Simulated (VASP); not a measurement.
# Al2Pt in VASP: notebook, part 2 of 2

VASP 6.6.1. The steps go on from the part before.

## Step 3: Single point, PBE

INCAR reads:

```
SYSTEM = Al2Pt
PREC     = Accurate       ! precision mode
ENCUT    = 500            ! plane-wave cutoff, eV
EDIFF    = 1E-6           ! SCF threshold, eV
ISMEAR   = 0              ! smearing method
SIGMA    = 0.2            ! smearing width, eV
LREAL    = .FALSE.        ! projectors in reciprocal space
LASPH    = .TRUE.         ! aspherical terms in the spheres
NELM     = 120            ! most SCF steps
ALGO     = Normal         ! electronic algorithm
ISIF     = 2              ! what is computed and relaxed
LWAVE    = .FALSE.        ! write WAVECAR
LCHARG   = .TRUE.         ! write CHGCAR
GGA      = PE             ! functional
LELF     = .TRUE.         ! ELF
LVHAR    = .TRUE.       
NBANDS   = 25             ! bands
GGA_COMPAT= .FALSE.
```

KPOINTS reads:

```
regular mesh
0
G
  4 4 3
  0 0 0
```

POSCAR reads:

```
Al2Pt
1.0
    4.3625752727      0.0000000000      0.0000000000
    0.0000000000      4.3625752727      0.0000000000
    0.0000000000      0.0000000000      5.6483598991
Al Pt
4 2
Direct
    0.0000000000      0.5000000000      0.2500403224
    0.5000000000      0.0000000000      0.2499596776
    0.0000000000      0.5000000000      0.7499596776
    0.5000000000      0.0000000000      0.7500403224
    0.0000000000      0.0000000000      0.0000000000
    0.0000000000      0.0000000000      0.5000000000
```

Potentials or basis: VASP PAW PBE potentials, release 64 (Al, Pt).

Command:

```sh
cat potpaw_PBE.64/Al/POTCAR potpaw_PBE.64/Pt/POTCAR > POTCAR
mpirun -np 1 vasp_std > vasp.out
```

OUTCAR:

```text
SYSTEM = Al2Pt
   PREC = Accurate
   ENCUT = 500
   EDIFF = 1E-6
   ISMEAR = 0
   LREAL = .FALSE.
   LASPH = .TRUE.
   NELM = 120
   ISIF = 2
   GGA = PE

 ion  position               nearest neighbor table
   1  0.000  0.500  0.250-   6 2.60   6 2.60   5 2.60   5 2.60   3 2.82   3 2.82   2 3.08   2 3.08
                             2 3.08   2 3.08
   2  0.500  0.000  0.250-   5 2.60   5 2.60   6 2.60   6 2.60   4 2.82   4 2.82   1 3.08   1 3.08
                             1 3.08   1 3.08
   3  0.000  0.500  0.750-   6 2.60   6 2.60   5 2.60   5 2.60   1 2.82   1 2.82   4 3.08   4 3.08
                             4 3.08   4 3.08
   4  0.500  0.000  0.750-   5 2.60   5 2.60   6 2.60   6 2.60   2 2.82   2 2.82   3 3.08   3 3.08
                             3 3.08   3 3.08
   5  0.000  0.000  0.000-   2 2.60   4 2.60   2 2.60   4 2.60   1 2.60   3 2.60   3 2.60   1 2.60
                             6 2.82   6 2.82
   6  0.000  0.000  0.500-   1 2.60   3 2.60   1 2.60   3 2.60   2 2.60   4 2.60   2 2.60   4 2.60
                             5 2.82   5 2.82

  LATTYP: Found a simple tetragonal cell.
 ALAT       =     4.3625752727
 C/A-ratio  =     1.2947306456

  Lattice vectors:

 A1 = (   4.3625752727,   0.0000000000,   0.0000000000)
 A2 = (   0.0000000000,   4.3625752727,   0.0000000000)
 A3 = (   0.0000000000,   0.0000000000,   5.6483598991)

Analysis of symmetry for initial positions (statically):
=====================================================================
 Subroutine PRICEL returns:
 Original cell was already a primitive cell.

 Routine SETGRP: Setting up the symmetry group for a
 simple tetragonal supercell.

 Subroutine GETGRP returns: Found 16 space group operations
 (whereof  8 operations were pure point group operations)
 out of a pool of 16 trial point group operations.

The static configuration has the point symmetry D_2h.
 The point group associated with its full space group is D_4h.

Analysis of symmetry for dynamics (positions and initial velocities):
=====================================================================
 Subroutine PRICEL returns:
 Original cell was already a primitive cell.

 Routine SETGRP: Setting up the symmetry group for a
 simple tetragonal supercell.

 Subroutine GETGRP returns: Found 16 space group operations
 (whereof  8 operations were pure point group operations)
 out of a pool of 16 trial point group operations.

The dynamic configuration has the point symmetry D_2h.
 The point group associated with its full space group is D_4h.

 Subroutine INISYM returns: Found 16 space group operations
 (whereof  8 operations are pure point group operations),
 and found     1 'primitive' translations

----------------------------------------------------------------------------------------

                                     Primitive cell

  volume of cell :     107.4999

  direct lattice vectors                    reciprocal lattice vectors
     4.362575273  0.000000000  0.000000000     0.229222406  0.000000000  0.000000000
     0.000000000  4.362575273  0.000000000     0.000000000  0.229222406  0.000000000
     0.000000000  0.000000000  5.648359899     0.000000000  0.000000000  0.177042543

  length of vectors
     4.362575273  4.362575273  5.648359899     0.229222406  0.229222406  0.177042543

  position of ions in fractional coordinates (direct lattice)
     0.000000000  0.500000000  0.250040322
     0.500000000  0.000000000  0.249959678
[... 51 lines left out ...]
  0.250000  0.250000  0.333333      8.000000
  0.500000  0.250000  0.333333      8.000000
  0.500000  0.500000  0.333333      2.000000
   k-points           NKPTS =     12   k-points in BZ     NKDIM =     12   number of bands    NBANDS=     25
   number of dos      NEDOS =    301   number of ions     NIONS =      6
   total plane-waves  NPLWV =  43008
   dimension x,y,z NGX =    32 NGY =   32 NGZ =   42
   dimension x,y,z NGXF=    64 NGYF=   64 NGZF=   84
   ions per type =               4   2
   NGX,Y,Z   is equivalent  to a cutoff of  12.19, 12.19, 12.36 a.u.
   NGXF,Y,Z  is equivalent  to a cutoff of  24.39, 24.39, 24.72 a.u.
 SYSTEM =  Al2Pt
   PREC   = accura    normal or accurate (medium, high low for compatibility)
   ISTART =      0    job   : 0-new  1-cont  2-samecut
   ICHARG =      2    charge: 1-file 2-atom 10-const
   ISPIN  =      1    spin polarized calculation?
   LNONCOLLINEAR =      F non collinear calculations
   LSORBIT =      F    spin-orbit coupling
   LASPH  =      T    aspherical Exc in radial PAW
   ENCUT  =  500.0 eV  36.75 Ry    6.06 a.u.   7.95  7.95 10.30*2*pi/ulx,y,z
   NELM   =    120;   NELMIN=  2; NELMDL= -5     # of ELM steps
   EDIFF  = 0.1E-05   stopping-criterion for ELM
   LREAL  =      F    real-space projection
   EDIFFG = 0.1E-04   stopping-criterion for IOM
   NSW    =      0    number of steps for IOM
   IBRION =     -1    ionic relax: 0-MD 1-quasi-New 2-CG
   NFREE  =      0    steps in history (QN), initial steepest desc. (CG)
   ISIF   =      2    stress and relaxation
   ISYM   =      2    0-nonsym 1-usesym 2-fastsym
   POTIM  = 0.5000    time-step for ionic-motion
   TEBEG  =    0.0;   TEEND  =   0.0 temperature during run
   PSTRESS=    0.0 pullay stress
   NELECT =      32.0000    total number of electrons
   NUPDOWN=      -1.0000    fix difference up-down
   EMIN   =  10.00;   EMAX   =-10.00  energy-range for DOS
   EFERMI =   0.00;   METHOD = LEGACY
   ISMEAR =     0;   SIGMA  =   0.20  broadening in eV -4-tet -1-fermi 0-gaus
   EFERMI_NEDOS =   21; number of points for ismear=-14 and -15
   IALGO  =     38    algorithm
   IMIX   =      4    mixing-type and parameters
     AMIX     =   0.40;   BMIX     =  1.00
     AMIX_MAG =   1.60;   BMIX_MAG =  1.00
  volume/ion in A,a.u.               =      17.92       120.91
  Fermi-wavevector in a.u.,A,eV,Ry     =   1.093089  2.065638 16.256825  1.194843
  Thomas-Fermi vector in A             =   2.229367
   LORBIT       =      0    0 simple, 1 ext, 2 COOP (PROOUT), +10 PAW based schemes
   GGA     = PE    functional components
   LHFCALC =     F    Hartree Fock is set to
   AEXX    =    0.0000 exact exchange contribution
   IVDW    =     0    specifies the selected vdW correction
   LEPSILON=     F    determine dielectric tensor
   LRPA    =     F    only Hartree local field effects (RPA)
 non-spin polarized calculation
 Gauss-broadening in eV      SIGMA  =   0.20
  energy-cutoff  :      500.00
  volume of cell :      107.50
 maximum number of plane-waves:      2758
 NGX is ok and might be reduce to    32

 number of electron      31.9999996 magnetization

 Free energy of the ion-electron system (eV)
  ---------------------------------------------------
  ext. energy  EPLUGINS =         0.00000000
  ---------------------------------------------------
  free energy    TOTEN  =       -30.69677751 eV

  energy without entropy =      -30.65421624  energy(sigma->0) =      -30.67549688

 E-fermi :   8.0858     XC(G=0): -10.5318

 val. band max:        7.9948285482   @ k =   0.5000   0.0000   0.0000
 cond. band min:       8.1599643308   @ k =   0.5000   0.2500   0.3333
 fundamental gap:      0.1651357826
 Fermi energy:         8.0858242715

 k-point     1 :       0.0000    0.0000    0.0000
  band No.  band energies     occupation
      1      -2.7685      2.00000
      2       1.2138      2.00000
      3       1.5851      2.00000
      4       1.7563      2.00000
      5       1.7968      2.00000
      6       1.7968      2.00000
[... 325 lines left out ...]
     24      14.3920      0.00000
     25      15.9524      0.00000

------------------------ aborting loop because EDIFF is reached ----------------------------------------

  FORCE on cell =-STRESS in cart. coord.  units (eV):
  Direction    XX          YY          ZZ          XY          YZ          ZX
  --------------------------------------------------------------------------------------
  -------------------------------------------------------------------------------------
  Total       -0.1004944     -0.1004944     -0.1356375      0.0000000      0.0000000      0.0000000
  in kB       -1.4977667     -1.4977667     -2.0215395      0.0000000      0.0000000      0.0000000
  external PRESSURE =      -1.6723576 kB  Pullay stress =       0.0000000 kB

 VOLUME and BASIS-vectors are now :
 -----------------------------------------------------------------------------
  energy-cutoff  :      500.00
  volume of cell :      107.50
      direct lattice vectors                 reciprocal lattice vectors
     4.362575273  0.000000000  0.000000000     0.229222406  0.000000000  0.000000000
     0.000000000  4.362575273  0.000000000     0.000000000  0.229222406  0.000000000
     0.000000000  0.000000000  5.648359899     0.000000000  0.000000000  0.177042543

 POSITION                                       TOTAL-FORCE (eV/Angst)
 -----------------------------------------------------------------------------------
      0.00000      2.18129      1.41232         0.000000     -0.000000     -0.002097
      2.18129      0.00000      1.41186         0.000000     -0.000000      0.002097
      0.00000      2.18129      4.23604         0.000000     -0.000000      0.002097
      2.18129      0.00000      4.23650         0.000000      0.000000     -0.002097
      0.00000      0.00000      0.00000         0.000000     -0.000000     -0.000000
      0.00000      0.00000      2.82418         0.000000     -0.000000     -0.000000
 -----------------------------------------------------------------------------------
    total drift:                               -0.000000     -0.000000      0.000000

  FREE ENERGIE OF THE ION-ELECTRON SYSTEM (eV)
  ---------------------------------------------------
  free  energy   TOTEN  =       -30.6967775120 eV

  energy  without entropy=      -30.6542162443  energy(sigma->0) =      -30.67549688
```

Wall time 12 s (1 thread of AMD EPYC 9R45 (Zen 5), shared host); peak memory 0.17 GiB.

Results:

```
Free energy            : -30.6968 eV
Pressure               : -0.2 GPa
Band gap on the k mesh : zero (bands 16 and 17 overlap by 2.07 eV)
```

Forces in eV/Å, atoms in the order of the input:
```
Al   0.000  0.000 -0.002
Al   0.000  0.000  0.002
Al   0.000  0.000  0.002
Al   0.000  0.000 -0.002
Pt   0.000  0.000  0.000
Pt   0.000  0.000  0.000
```

Caveat: the k points lie up to 0.37 Å⁻¹ apart, too coarse for converged energies and pressures of a metal; spin-orbit coupling is left out, which moves the levels of the heavy elements.

The gap in the log of VASP goes by the Fermi energy; the results here count the filled bands.